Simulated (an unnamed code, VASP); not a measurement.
# One calculation of Si4O7, two programs

```xyz
11
Lattice="0.0000 4.1549 -2.6614 0.0000 -4.1549 -2.6614 -4.1549 0.0000 2.6614" Properties=species:S:1:pos:R:3 pbc="T T T"
Si   -2.0774   -2.0774   -1.3307
Si   -2.0774    2.0774   -1.3307
Si   -4.1549    0.0000    2.6614
Si   -4.1549    0.0000    0.0000
O    -1.2696    2.8853   -2.6614
O    -3.3470   -0.8079   -1.3307
O    -3.3470   -0.8079    1.3307
O    -2.8853   -2.8853    0.0000
O    -2.1026    1.6987    0.0000
O    -0.8079    0.8079   -3.9922
O    -0.8079    0.8079   -1.3307
```

Change from the starting cell: O vacancy; atom 9 moved 0.375 of the way to it and -0.250 Å across, host rigid.

Alike in both runs: task single point; functional LDA; k mesh 6 × 6 × 6; occupations gaussian, width 0.05 eV; no spin polarisation.

|  | VASP | unnamed code |
| --- | --- | --- |
| version | VASP 6.6.1 | unnamed code |
| potentials or method | VASP PAW LDA potentials, release 64 (Si, O), cutoff 520 eV | scalar-relativistic, plane waves, PAW |
| valence electrons in the cell | 58 | 58 |

The unnamed code gave:

| Quantity | Value |
| --- | --- |
| gap on the k mesh at the Fermi level (eV) | 0.15 |
| least direct gap on the mesh (eV) | 0.82 |
| rms of the force components (eV/Å) | 4.293 |

Question: What did VASP give for the same quantities?

Answer: gap on the k mesh at the Fermi level (eV): 0.15; least direct gap on the mesh (eV): 0.84; rms of the force components (eV/Å): 4.224.

LDA's correlation is that of Perdew and Zunger in VASP and of Perdew and Wang (1992) in the unnamed code. Atom by atom the forces differ by 0.077 eV/Å (rms over components).

Time and hardware:

|  | VASP | unnamed code |
| --- | --- | --- |
| wall time | not given | 13 s |
| run on | 1 core | 4 threads |
| processor | Intel Xeon 6975P-C (Granite Rapids) | Arm Neoverse V1 |
| launch command | `mpirun -np 1 vasp_std > vasp.out` | `dft run input.yaml --threads 4 --pin off --max-ram 8192MiB --backend cpu --events-out ev --progress --plain --runs-dir out` |

Each run was timed once on a host shared with other jobs, which can slow it. A run may also have computed things that aren't shown. The unnamed code was a development build.
